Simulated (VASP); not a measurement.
A run of VASP 6.6.1 is set up as follows.

INCAR

```
PREC     = Accurate       # precision mode
ENCUT    = 450            # plane-wave cutoff, eV
EDIFF    = 1E-7           # SCF threshold, eV
ISMEAR   = -1             # smearing method
SIGMA    = 0.05           # smearing width, eV
LREAL    = Auto         
LASPH    = T              # aspherical terms in the spheres
NELM     = 120            # most SCF steps
ALGO     = Normal         # electronic algorithm
ISIF     = 2              # what is computed and relaxed
LWAVE    = F              # write WAVECAR
LCHARG   = F              # write CHGCAR
GGA      = PS             # functional
IBRION   = 2              # ionic algorithm
NSW      = 100            # ionic steps
EDIFFG   = -0.03          # ionic threshold
ISYM     = -1           
GGA_COMPAT= F            
NELMIN   = 4            
KPAR     = 1
```

File KPOINTS:

```
explicit points
1
Reciprocal
  0.25000000   0.25000000   0.25000000 1
```

Contents of POSCAR:

```
Mg33S31
1.0
   10.3639610000      0.0000000000      0.0000000000
    0.0000000000     10.3639610000      0.0000000000
    0.0000000000      0.0000000000     10.3639610000
S Mg
31 33
Direct
    0.2471920000      0.0005480000      0.9978400000
    0.2490270000      0.9982380000      0.5001330000
    0.2527830000      0.4985260000      0.0020790000
    0.7458110000      0.9969570000      0.0003220000
    0.7482060000      0.9993020000      0.4987550000
    0.7513560000      0.4994890000      0.9994690000
    0.7483030000      0.5006540000      0.4994120000
    0.9958020000      0.2506730000      0.0005660000
    0.9968880000      0.2487070000      0.5017510000
    0.0025610000      0.7479110000      0.9998180000
    0.0023970000      0.7483920000      0.4997290000
    0.5009520000      0.2455070000      0.9997250000
    0.4984630000      0.2495490000      0.5009790000
    0.5003540000      0.7482210000      0.0020240000
    0.4993420000      0.7509680000      0.5012010000
    0.9995130000      0.9990860000      0.2524380000
    0.9984590000      0.9983720000      0.7502960000
    0.9993540000      0.5018770000      0.2497090000
    0.0010830000      0.4997660000      0.7510770000
    0.5002350000      0.9988450000      0.2489460000
    0.4977170000      0.0013590000      0.7472500000
    0.5027030000      0.4995510000      0.2497520000
    0.4972970000      0.4972990000      0.7500240000
    0.2483860000      0.2516430000      0.2516370000
    0.2512120000      0.2491080000      0.7510340000
    0.2472980000      0.7527110000      0.2503790000
    0.2523020000      0.7487040000      0.7472340000
    0.7458360000      0.2465290000      0.2483760000
    0.7480010000      0.2541730000      0.7478660000
    0.7520150000      0.7473010000      0.2519190000
    0.7477030000      0.7520230000      0.7535660000
    0.2509510000      0.4996590000      0.4950290000
    0.9964720000      0.0033960000      0.9999430000
    0.0013050000      0.0018940000      0.4984350000
    0.0012860000      0.5013100000      0.9974210000
    0.9967070000      0.5014260000      0.4992630000
    0.4999690000      0.9991230000      0.0035340000
    0.5007520000      0.9990890000      0.4999030000
    0.5002360000      0.5014650000      0.0029720000
    0.5039070000      0.4978710000      0.5033310000
    0.2514000000      0.2484500000      0.0025110000
    0.2504850000      0.2510400000      0.4984990000
    0.2503310000      0.7515700000      0.0018930000
    0.2482680000      0.7490110000      0.4998850000
    0.7551050000      0.2442310000      0.0031460000
    0.7499700000      0.2535590000      0.5019500000
    0.7475030000      0.7493700000      0.0013270000
    0.7475490000      0.7483380000      0.5014800000
    0.2497430000      0.9969870000      0.2524520000
    0.2513190000      0.9996460000      0.7508180000
    0.2482240000      0.5002520000      0.2520090000
    0.2494660000      0.5009880000      0.7508030000
    0.7541880000      0.0007970000      0.2498850000
    0.7498040000      0.0012230000      0.7499980000
    0.7482800000      0.5024930000      0.2477850000
    0.7486800000      0.4992890000      0.7517180000
    0.0019460000      0.2485610000      0.2518360000
    0.0036190000      0.2502500000      0.7494100000
    0.9994450000      0.7473870000      0.2480240000
    0.0002640000      0.7458650000      0.7458980000
    0.4992750000      0.2477200000      0.2508230000
    0.5008770000      0.2501570000      0.7495900000
    0.4995790000      0.7523390000      0.2480170000
    0.5023770000      0.7503540000      0.7496190000
```

Potentials or basis: VASP PAW PBE potentials, release 64 (S, Mg).

Command:

```console
$ cat potpaw_PBE.64/S/POTCAR potpaw_PBE.64/Mg/POTCAR > POTCAR
$ mpirun -np 4 vasp_std > vasp.out
```

(1) What does it give for the band gap on the k mesh?

(2) Predict the energy gained by relaxing.

## Answers

(1) 0.87 eV.

(2) 21.3 meV/atom.

Timing: the PBEsol relaxation behind this (64 atoms in its input) took 18 min of wall time on 4 MPI ranks of Intel Xeon 6975P-C (Granite Rapids). The host was shared, so the time is rough.
